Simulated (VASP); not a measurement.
# H3C2N in VASP: a series of runs, part 2 of 2

VASP 6.6.1. The steps go on from the part before.

## 4. Single point, PBE+D3(BJ)

File INCAR:

```
SYSTEM = H3C2N
PREC = Accurate ; ENCUT = 520
EDIFF = 1E-6 ; ISMEAR = -1
SIGMA = 0.02 ; LREAL = Auto
LASPH = .True. ; NELM = 120
ALGO = Normal ; ISIF = 2
LWAVE = .False. ; LCHARG = .True.
GGA = PE ; IVDW = 12
LELF = .True. ; LVHAR = .True.
NBANDS = 72 ; GGA_COMPAT = .False.
```

File KPOINTS:

```
regular mesh
0
Gamma
  1 1 1
  0 0 0
```

File POSCAR:

```
H3C2N
1.0
    8.7876200000      0.0000000000      0.0000000000
    0.0000000000      8.7876200000      0.0000000000
    0.0000000000      0.0000000000      8.7876200000
C N H
12 6 18
Direct
    0.2354448645      0.0013655575      1.0051413238
    0.3460322590      0.0961466245      0.9095409223
    0.2955862907      0.5522541940      0.5350026515
    0.1885607252      0.6580507578      0.5998552509
    0.8999592609      0.0953955679      0.6170385155
    0.9729141679      0.1797870186      0.7460381764
    0.9104399143      0.8991057875      0.2040256634
    0.7488603285      0.8346628552      0.2085433826
    0.3620661795      0.5374720345     -0.0052915351
    0.2325202956      0.5578188406      0.0950314192
    0.8136901687      0.4591345552      0.0455185818
    0.8593339266      0.3636479502      0.1762365692
    0.4319030636      0.1722650729      0.8372118958
    0.1015291968      0.7319387957      0.6638771362
    1.0155764587      0.2632111994      0.8433910433
    0.6218634852      0.8005808171      0.1776021266
    0.1164820509      0.5768114689      0.1566749586
    0.9340754379      0.2848325258      0.2557575316
    0.1146157890     -0.0460875641      0.9493127832
    0.2939362421     -0.0885564009      1.0620736900
    0.1845550900      0.0868608338      1.0733622983
    0.2726790644      0.5032761999      0.4206827332
    0.4146629008      0.5992293704      0.5566353575
    0.3010599002      0.4608984002      0.6186658048
    0.8807617990     -0.0250693589      0.6178009518
    0.7910788131      0.1641855246      0.5927315929
    0.9763622005      0.1145019926      0.5205049831
    0.9450909347      0.9378079617      0.3157282632
    1.0015112169      0.8175137295      0.1597474629
    0.9016889670      1.0004073913      0.1343253350
    0.3597902504      0.6030415516     -0.1197707684
    0.4660306203      0.5658528703      0.0545085017
    0.3854513509      0.4173826360     -0.0450292571
    0.7402004183      0.5504903489      0.0792364713
    0.9245392951      0.4985308878     -0.0015021132
    0.7628003942      0.3991979626     -0.0483407339
```

Potentials or basis: VASP PAW PBE potentials, release 64 (C, N, H).

The run is started by

```sh
> cat potpaw_PBE.64/C/POTCAR potpaw_PBE.64/N/POTCAR potpaw_PBE.64/H/POTCAR > POTCAR
> mpirun -np 1 vasp_gam > vasp.out
```

OUTCAR:

```text
SYSTEM = H3C2N
   PREC = Accurate
   ENCUT = 520
   EDIFF = 1E-6
   ISMEAR = -1
   LREAL = Auto
   LASPH = .True.
   NELM = 120
   ISIF = 2
   GGA = PE
   IVDW = 12
 IVDW          = 12

 ion  position               nearest neighbor table
   1  0.235  0.001  0.005-  21 1.06  20 1.07  19 1.24   2 1.53
   2  0.346  0.096  0.910-  13 1.19   1 1.53
   3  0.296  0.552  0.535-  24 1.09  22 1.11  23 1.14   4 1.44
   4  0.189  0.658  0.600-  14 1.15   3 1.44
   5  0.900  0.095  0.617-  25 1.07  27 1.09  26 1.15   6 1.50
   6  0.973  0.180  0.746-  15 1.19   5 1.50
   7  0.910  0.899  0.204-  28 1.08  30 1.08  29 1.14   8 1.53
   8  0.749  0.835  0.209-  16 1.19   7 1.53
   9  0.362  0.537  0.995-  32 1.08  33 1.13  31 1.16  10 1.45
  10  0.233  0.558  0.095-  17 1.17   9 1.45
  11  0.814  0.459  0.046-  34 1.07  36 1.08  35 1.11  12 1.48
  12  0.859  0.364  0.176-  18 1.18  11 1.48
  13  0.432  0.172  0.837-   2 1.19
  14  0.102  0.732  0.664-   4 1.15
  15  0.016  0.263  0.843-   6 1.19
  16  0.622  0.801  0.178-   8 1.19
  17  0.116  0.577  0.157-  10 1.17
[... 17 lines left out ...]
  35  0.925  0.499  0.998-  11 1.11
  36  0.763  0.399  0.952-  11 1.08

  LATTYP: Found a simple cubic cell.
 ALAT       =     8.7876200000

[... 232 lines left out ...]
  band No.  band energies     occupation
      1     -20.4917      2.00000
      2     -20.4343      2.00000
      3     -20.1830      2.00000
      4     -20.0850      2.00000
      5     -19.9947      2.00000
      6     -19.8252      2.00000
[... 52 lines left out ...]
     59       1.9905      0.00000
     60       2.0983      0.00000
 [bands above 60 left out]

------------------------ aborting loop because EDIFF is reached ----------------------------------------

 Edisp (eV)   -1.29754

 E8    (eV) :    -0.3122

  FORCE on cell =-STRESS in cart. coord.  units (eV):
  Direction    XX          YY          ZZ          XY          YZ          ZX
  --------------------------------------------------------------------------------------
  -------------------------------------------------------------------------------------
  Total     -14.41963    -3.92493    -6.92104    -4.76028     0.94990    -1.86611
  in kB     -34.04480    -9.26677   -16.34060   -11.23904     2.24271    -4.40589
  external pressure =      -19.88 kB  Pullay stress =        0.00 kB

 VOLUME and BASIS-vectors are now :
 -----------------------------------------------------------------------------
  energy-cutoff  :      520.00
  volume of cell :      678.60
      direct lattice vectors                 reciprocal lattice vectors
     8.787620000  0.000000000  0.000000000     0.113796455  0.000000000  0.000000000
     0.000000000  8.787620000  0.000000000     0.000000000  0.113796455  0.000000000
     0.000000000  0.000000000  8.787620000     0.000000000  0.000000000  0.113796455

 POSITION                                       TOTAL-FORCE (eV/Angst)
 -----------------------------------------------------------------------------------
      2.06900      0.01200      0.04518        -1.520772      0.601808     -3.002150
      3.04080      0.84490      7.99270         0.086517     -0.146653     -1.013660
      2.59750      4.85300      4.70140         1.620254      0.028323      0.844568
      1.65700      5.78270      5.27130         0.691163     -1.081107     -1.097970
      7.90850      0.83830      5.42230        -0.153668      2.761416     -0.060563
      8.54960      1.57990      6.55590        -0.277540      0.306582      0.916407
[... 28 lines left out ...]
      8.12450      4.38090      8.77442        -0.520883      0.242722      0.306134
      6.70320      3.50800      8.36282        -0.492786     -0.794716     -0.170514
 -----------------------------------------------------------------------------------
    total drift:                               -0.028181     -0.022905     -0.008513

  FREE ENERGIE OF THE ION-ELECTRON SYSTEM (eV)
  ---------------------------------------------------
  free  energy   TOTEN  =      -220.6831629500 eV

  energy  without entropy=     -220.6831629500  energy(sigma->0) =     -220.68316295
```

stdout:

```text
POSCAR found type information on POSCAR C N H
 POSCAR found :  3 types and      36 ions
 scaLAPACK will be used
 LDA part: xc-table for (Slater+PW92), standard interpolation
 POSCAR, INCAR and KPOINTS ok, starting setup
 FFT: planning ... GRIDC
 FFT: planning ... GRID_SOFT
 FFT: planning ... GRID
 WAVECAR not read
 entering main loop
```

It took 2.4 min on 1 thread of Intel Xeon 8481C, shared host; peak memory 0.68 GiB.

What came out:

```yaml
Free_energy: -220.6832 eV
Pressure: -2.0 GPa
Largest_force: 3.419 eV/Å
Band_gap_on_the_k_mesh: 5.81 eV
Dispersion_energy_per_atom: -0.036 eV
```

Forces in eV/Å, atoms in the order of the input:
```
C   -1.521  0.602 -3.002
C    0.087 -0.147 -1.014
C    1.620  0.028  0.845
C    0.691 -1.081 -1.098
C   -0.154  2.761 -0.061
C   -0.278  0.307  0.916
C   -0.905 -1.386 -0.044
C   -0.073  0.192 -1.317
C    0.702 -0.567 -1.601
C   -0.134 -0.094 -1.289
C    1.072 -0.339  0.563
C    1.347 -0.987 -0.349
N   -1.661 -1.450  1.559
N   -1.231  1.314  0.833
N   -0.434 -1.565 -1.707
N    1.963  0.348  0.916
N    0.478  0.218  0.440
N   -1.440  0.898 -0.548
H    3.121  0.829  0.235
H    0.407 -0.534  0.628
H   -0.245  0.724  1.554
H    0.072  0.642  0.422
H   -0.908 -0.125 -1.037
H   -0.336 -0.772  0.048
H   -0.102 -0.719  0.920
H    1.057 -1.012  0.153
H   -0.020  0.205 -0.322
H    0.074  0.002  0.478
H   -1.298  0.491  0.408
H    0.060  0.350 -0.373
H   -0.392 -0.354  1.711
H    0.426  0.530  0.228
H   -0.752  0.498  0.538
H   -0.282  0.742  0.230
H   -0.521  0.243  0.306
H   -0.493 -0.795 -0.171
```

Caveat: the k points lie up to 0.72 Å⁻¹ apart; the atoms stand as in a frame of molecular dynamics.

## 5. Summary

```csv
cell,gap on the mesh (eV),pressure (GPa),largest force (eV/Å)
"as given, atomic positions A",5.80,-0.9,5.83
"as given, atomic positions B",5.77,2.1,5.61
"as given, atomic positions C",5.81,-2.0,3.42
```

Alike in all rows: task single point; level PBE+D3(BJ); potentials or basis VASP PAW PBE potentials, release 64 (C, N, H); no spin polarisation; k mesh 1 × 1 × 1; cutoff (eV) 520; smearing fermi-dirac 0.02 eV.

Caveats: all runs use coarse meshes; the atoms stand as in a frame of molecular dynamics.

Absolute energies hang on the potentials; compare differences alone.
